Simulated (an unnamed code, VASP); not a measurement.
## Two plane-wave programs on Ti

```
Ti
1.0
     0.00000    1.92850    2.03000
     1.92850    0.00000    2.03000
     1.92850    1.92850    0.00000
Ti
1
Direct
  0.00000 0.00000 0.00000
```

Change from the starting cell: strain -0.050 along x and y, +0.000 along z, atoms carried along.

Alike in both runs: task single point; functional r2SCAN; k mesh 20 × 20 × 20; occupations gaussian, width 0.15 eV; no spin polarisation.

|  | VASP | unnamed code |
| --- | --- | --- |
| version | VASP 6.6.1 | unnamed code |
| potentials or method | VASP PAW PBE potentials, release 64 (Ti_sv) | scalar-relativistic, plane waves, PAW |
| plane-wave cutoff (eV) | 520 | 500 |
| valence electrons in the cell | 12 | 12 |

```csv
,VASP,unnamed code,unnamed code less VASP
gap on the k mesh at the Fermi level (eV),none,none,-
pressure (GPa),20.0,19.4,-0.58
"traceless stress, the component that is largest in VASP (GPa)",-0.91,-0.88,+0.030
```

VASP's potentials were made for PBE, not for r2SCAN. A gap of «none» marks a metal or a gap that the smearing closes. The functional is the same, so the differences come from potentials, cutoffs and numerics.

Time and hardware:

- unnamed code: 13 s of wall time on 1 thread of an Arm Neoverse V1, started by `dft run input.yaml --threads 1 --pin off --max-ram 2560MiB --backend cpu --events-out ev --progress --plain --runs-dir out`.

Each run was timed once on a host shared with other jobs, which can slow it. A time includes anything else that the run computed. The unnamed code was a development build. These times show the scale of the cost.
